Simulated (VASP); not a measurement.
# SnGeH6 (P4/mmm) in VASP: settings compared, part 2 of 2

VASP 6.6.1.

## (4) Relaxation of cell and atoms, PBEsol

This run uses another cell than the first one, of 12.44 Å³/atom.

The input, INCAR:

```
SYSTEM = SnGeH6
PREC     = Accurate       ! precision mode
ENCUT    = 600            ! plane-wave cutoff, eV
EDIFF    = 1E-6           ! SCF threshold, eV
ISMEAR   = -1             ! smearing method
SIGMA    = 0.03           ! smearing width, eV
LREAL    = .False.        ! projectors in reciprocal space
LASPH    = .True.         ! aspherical terms in the spheres
NELM     = 80             ! most SCF steps
ALGO     = Normal         ! electronic algorithm
ISIF     = 3              ! what is computed and relaxed
LWAVE    = .False.        ! write WAVECAR
LCHARG   = .False.        ! write CHGCAR
GGA      = PS             ! functional
IBRION   = 2              ! ionic algorithm
NSW      = 100            ! ionic steps
EDIFFG   = -0.01          ! ionic threshold
```

The input, KPOINTS:

```
regular mesh
0
Gamma
  6 6 4
  0 0 0
```

The input, POSCAR:

```
SnGeH6
1.0
    3.6954043900      0.0000000000      0.0000000000
    0.0000000000      3.6954043900      0.0000000000
    0.0000000000      0.0000000000      7.2873085300
Sn Ge H
1 1 6
Direct
    0.0000000000      0.0000000000      0.5000000000
    0.0000000000      0.0000000000      0.0000000000
    0.5000000000      0.5000000000      0.0000000000
    0.5000000000      0.5000000000      0.5000000000
    0.5000000000      0.0000000000      0.2469168900
    0.5000000000      0.0000000000      0.7530831100
    0.0000000000      0.5000000000      0.2469168900
    0.0000000000      0.5000000000      0.7530831100
```

Potentials or basis: VASP PAW PBE potentials, release 64 (Sn_d, Ge_d, H).

On the command line:

```console
> cat potpaw_PBE.64/Sn_d/POTCAR potpaw_PBE.64/Ge_d/POTCAR potpaw_PBE.64/H/POTCAR > POTCAR
> mpirun -np 1 vasp_std > vasp.out
```

OUTCAR:

```text
SYSTEM = SnGeH6
   PREC = Accurate
   ENCUT = 600
   EDIFF = 1E-6
   ISMEAR = -1
   LREAL = .False.
   LASPH = .True.
   NELM = 80
   ISIF = 3
   GGA = PS
   IBRION = 2
   NSW = 100
   EDIFFG = -0.01

 ion  position               nearest neighbor table
   1  0.000  0.000  0.500-
   2  0.000  0.000  0.000-
   3  0.500  0.500  0.000-
   4  0.500  0.500  0.500-
   5  0.500  0.000  0.247-
   6  0.500  0.000  0.753-
   7  0.000  0.500  0.247-
   8  0.000  0.500  0.753-

  LATTYP: Found a simple tetragonal cell.
 ALAT       =     3.6954043900
 C/A-ratio  =     1.9719921721

  Lattice vectors:

 A1 = (   3.6954043900,   0.0000000000,   0.0000000000)
 A2 = (   0.0000000000,   3.6954043900,   0.0000000000)
 A3 = (   0.0000000000,   0.0000000000,   7.2873085300)

Analysis of symmetry for initial positions (statically):
=====================================================================
 Subroutine PRICEL returns:
 Original cell was already a primitive cell.

 Routine SETGRP: Setting up the symmetry group for a
 simple tetragonal supercell.

 Subroutine GETGRP returns: Found 16 space group operations
 (whereof 16 operations were pure point group operations)
 out of a pool of 16 trial point group operations.

The static configuration has the point symmetry D_4h.

Analysis of symmetry for dynamics (positions and initial velocities):
=====================================================================
 Subroutine PRICEL returns:
 Original cell was already a primitive cell.

 Routine SETGRP: Setting up the symmetry group for a
 simple tetragonal supercell.

 Subroutine GETGRP returns: Found 16 space group operations
 (whereof 16 operations were pure point group operations)
 out of a pool of 16 trial point group operations.

[... 118 lines left out ...]
   ISIF   =      3    stress and relaxation
   ISYM   =      2    0-nonsym 1-usesym 2-fastsym
   POTIM  = 0.5000    time-step for ionic-motion
   TEBEG  =    0.0;   TEEND  =   0.0 temperature during run
   PSTRESS=    0.0 pullay stress
   NELECT =      34.0000    total number of electrons
   NUPDOWN=      -1.0000    fix difference up-down
   EMIN   =  10.00;   EMAX   =-10.00  energy-range for DOS
   EFERMI =   0.00;   METHOD = LEGACY
   ISMEAR =    -1;   SIGMA  =   0.03  broadening in eV -4-tet -1-fermi 0-gaus
   EFERMI_NEDOS =   21; number of points for ismear=-14 and -15
   IALGO  =     38    algorithm
   IMIX   =      4    mixing-type and parameters
     AMIX     =   0.40;   BMIX     =  1.00
     AMIX_MAG =   1.60;   BMIX_MAG =  1.00
  volume/ion in A,a.u.               =      12.44        83.95
  Fermi-wavevector in a.u.,A,eV,Ry     =   1.144469  2.162733 17.821043  1.309810
  Thomas-Fermi vector in A             =   2.281161
   LORBIT       =      0    0 simple, 1 ext, 2 COOP (PROOUT), +10 PAW based schemes
   GGA     = PS    functional components
   LHFCALC =     F    Hartree Fock is set to
   AEXX    =    0.0000 exact exchange contribution
   IVDW    =     0    specifies the selected vdW correction
   LEPSILON=     F    determine dielectric tensor
   LRPA    =     F    only Hartree local field effects (RPA)
 conjugate gradient relaxation of ions
 non-spin polarized calculation
  energy-cutoff  :      600.00
  volume of cell :       99.52
 maximum number of plane-waves:      3373
 NGX is ok and might be reduce to    30

--------------------------------------- Ionic step        1  -------------------------------------------

 number of electron      34.0000004 magnetization

 Free energy of the ion-electron system (eV)
  ---------------------------------------------------
  ext. energy  EPLUGINS =         0.00000000
  ---------------------------------------------------
  free energy    TOTEN  =       -20.73248645 eV

  energy without entropy =      -20.72733038  energy(sigma->0) =      -20.72990841

------------------------ aborting loop because EDIFF is reached ----------------------------------------

  FORCE on cell =-STRESS in cart. coord.  units (eV):
  Direction    XX          YY          ZZ          XY          YZ          ZX
  --------------------------------------------------------------------------------------
  -------------------------------------------------------------------------------------
  Total       -8.3941897     -8.3941897     -9.4401392      0.0000000     -0.0000000      0.0000000
  in kB     -135.1444655   -135.1444655   -151.9840051      0.0000000     -0.0000000      0.0000000
  external PRESSURE =    -140.7576454 kB  Pullay stress =       0.0000000 kB
[... 1326 lines left out ...]
     21      17.1236      0.00000
     22      17.4865      0.00000

 [... further k-points ...]

[... ionic steps 4 to 15 ...]

--------------------------------------- Ionic step       16  -------------------------------------------

 number of electron      34.0000002 magnetization

------------------------ aborting loop because EDIFF is reached ----------------------------------------
[... 79 lines left out ...]
--------------------------------------- Ionic step       18  -------------------------------------------

 number of electron      34.0000003 magnetization

 Free energy of the ion-electron system (eV)
  ---------------------------------------------------
  ext. energy  EPLUGINS =         0.00000000
  ---------------------------------------------------
  free energy    TOTEN  =       -23.25382752 eV

  energy without entropy =      -23.25085643  energy(sigma->0) =      -23.25234197

 E-fermi :   5.5050     XC(G=0): -10.9013

 val. band max:        5.4751756322   @ k =   0.1667   0.0000   0.2500
 cond. band min:       5.5600529733   @ k =   0.5000   0.5000   0.2500
 fundamental gap:      0.0848773410
 Fermi energy:         5.5050383139
[... 635 lines left out ...]
  FREE ENERGIE OF THE ION-ELECTRON SYSTEM (eV)
  ---------------------------------------------------
  free  energy   TOTEN  =       -23.2538275197 eV

  energy  without entropy=      -23.2508564259  energy(sigma->0) =      -23.25234197

 reached required accuracy - stopping structural energy minimisation
```

CONTCAR:

```text
SnGeH6
   1.00000000000000
     3.2601252132262597    0.0000000000000000    0.0000000000000000
    -0.0000000000000000    3.2601252132262597    0.0000000000000000
    -0.0000000000000000   -0.0000000000000001    6.0557852257394025
  Sn              Ge              H
     1     1     6
Direct
     0.0000000000000000    0.0000000000000000    0.5000000000000000
     0.0000000000000000    0.0000000000000000    0.0000000000000000
     0.5000000000000000    0.5000000000000000    0.0000000000000000
     0.5000000000000000    0.5000000000000000    0.5000000000000000
     0.5000000000000000    0.0000000000000000    0.1962278404852864
     0.5000000000000000    0.0000000000000000    0.8037721595147135
     0.0000000000000000    0.5000000000000000    0.1962278404852864
     0.0000000000000000    0.5000000000000000    0.8037721595147135

  0.00000000E+00  0.00000000E+00  0.00000000E+00
  0.00000000E+00  0.00000000E+00  0.00000000E+00
  0.00000000E+00  0.00000000E+00  0.00000000E+00
  0.00000000E+00  0.00000000E+00  0.00000000E+00
  0.00000000E+00  0.00000000E+00  0.00000000E+00
  0.00000000E+00  0.00000000E+00  0.00000000E+00
  0.00000000E+00  0.00000000E+00  0.00000000E+00
  0.00000000E+00  0.00000000E+00  0.00000000E+00
```

It took 12 min on 1 thread of Intel Xeon Platinum 8488C (Sapphire Rapids), shared host; peak memory 0.3 GiB.

Results:

```yaml
Free_energy: -23.2538 eV
Relaxed_volume: 8.05 Å³/atom
Relaxed_cell: a = 3.260 Å, b = 3.260 Å, c = 6.056 Å, α = 90.00°, β = 90.00°, γ = 90.00°
Space_group_after_relaxing_to_0.1_Å: P4/mmm (No. 123)
Energy_gained_by_relaxing: 315.2 meV/atom
Ionic_steps: 18
Pressure_after_relaxing: 0.0 GPa
Band_gap_on_the_k_mesh: zero (bands 17 and 18 overlap by 4.90 eV)
```

Stress tensor (GPa, compression positive):
```
-0.03  0.00  0.00
 0.00 -0.03  0.00
 0.00  0.00  0.14
```

Step by step:
| step | energy change (eV) | largest force (eV/Å) | pressure (GPa) | volume (Å³) |
| --- | --- | --- | --- | --- |
| 1 | 0.0000 | 0.1318 | -14.08 | 99.52 |
| 2 | -1.2544 | 0.1586 | -12.24 | 84.59 |
| 3 | -2.2066 | 0.1769 | -6.10 | 69.52 |
| 4 | 0.1412 | 0.4189 | 57.49 | 44.95 |
| 5 | -2.3159 | 0.2070 | -2.38 | 65.54 |
| 6 | -2.3315 | 0.2267 | 0.16 | 63.33 |
| 7 | -2.3308 | 0.2210 | -0.40 | 63.95 |
| 8 | -2.3439 | 0.2133 | -0.46 | 63.92 |
| 9 | -2.3806 | 0.2088 | -0.45 | 63.82 |
| 10 | -2.4513 | 0.1888 | 0.29 | 63.61 |
| 11 | -2.4874 | 0.0541 | 1.82 | 63.14 |
| 12 | -2.5000 | 0.1030 | 0.98 | 63.36 |
| 13 | -2.5029 | 0.0657 | 1.15 | 63.29 |
| 14 | -2.5192 | 0.0160 | -0.01 | 64.34 |
| 15 | -2.5204 | 0.0012 | -0.47 | 64.71 |
| 16 | -2.5204 | 0.0005 | -0.28 | 64.68 |
| 17 | -2.5213 | 0.0001 | 0.16 | 64.34 |
| 18 | -2.5213 | 0.0001 | 0.02 | 64.36 |

Final structure:
```
Sn Ge H
1.0
     3.26013    0.00000    0.00000
     0.00000    3.26013    0.00000
     0.00000    0.00000    6.05579
Sn Ge H
1 1 6
Direct
  0.00000 0.00000 0.50000
  0.00000 0.00000 0.00000
  0.50000 0.50000 0.00000
  0.50000 0.50000 0.50000
  0.50000 0.00000 0.19623
  0.50000 0.00000 0.80377
  0.00000 0.50000 0.19623
  0.00000 0.50000 0.80377
```

Levels at points of the mesh, in eV from the Fermi level:
| k point | band 13 | band 14 | band 15 | band 16 | band 17 | band 18 | band 19 | band 20 | band 21 | band 22 |
| --- | --- | --- | --- | --- | --- | --- | --- | --- | --- | --- |
| (0.00, 0.00, 0.00) | -8.04 | -0.71 | 0.49 | 1.08 | 2.01 | 2.01 | 2.62 | 3.88 | 4.22 | 5.14 |
| (0.50, 0.00, 0.00) | -5.86 | -5.65 | -5.47 | -3.24 | 1.49 | 3.00 | 3.76 | 5.48 | 6.13 | 6.59 |
| (0.50, 0.50, 0.00) | -6.36 | -3.71 | -3.11 | -2.23 | -2.20 | -2.20 | -1.72 | -1.08 | -1.08 | 4.86 |
| (0.00, 0.00, 0.50) | -4.51 | -2.31 | -0.63 | 0.88 | 1.16 | 2.45 | 2.45 | 2.58 | 4.04 | 4.04 |
| (0.50, 0.00, 0.50) | -8.09 | -6.93 | -1.54 | -1.24 | 0.25 | 0.95 | 4.07 | 4.09 | 5.44 | 6.07 |
| (0.50, 0.50, 0.50) | -5.90 | -4.92 | -4.10 | -4.10 | -3.27 | -2.89 | 1.88 | 1.88 | 2.53 | 3.36 |

Caveat: the volume moved by over 15 % at a fixed basis, so the end points are rough; the PAW data sets were made with another functional, which shifts forces and pressure a little; spin-orbit coupling is left out, which moves the levels of the heavy elements.

## (5) Overview

| task | level | cell | k mesh | cutoff (eV) | gap on the mesh (eV) | pressure (GPa) |
| --- | --- | --- | --- | --- | --- | --- |
| single point | PBEsol | a = 3.259, b = 3.259, c = 6.059 Å, 8 atoms, atomic positions A | 6 × 6 × 4 | 520 | none | -0.2 |
| single point | r2SCAN+rVV10 | a = 3.245, b = 3.245, c = 6.137 Å, 8 atoms, atomic positions B | 8 × 8 × 6 | 520 | none | -0.2 |
| relaxation of cell and atoms | PBEsol | relaxed from a = 3.695, b = 3.695, c = 7.287 Å, 8 atoms, atomic positions C | 6 × 6 × 4 | 600 | none | 0.0 |

Alike in all rows: potentials or basis VASP PAW PBE potentials, release 64 (Sn_d, Ge_d, H); no spin polarisation; smearing fermi-dirac 0.03 eV.

Caveats: the PAW data sets were made with another functional, which shifts forces and pressure a little; spin-orbit coupling is left out, which moves the levels of the heavy elements; the volume moved by over 15 % at a fixed basis, so the end points are rough (at least some runs).

Absolute energies hang on the potentials; compare differences alone.

The gap in the log of VASP goes by the Fermi energy; the results here count the filled bands.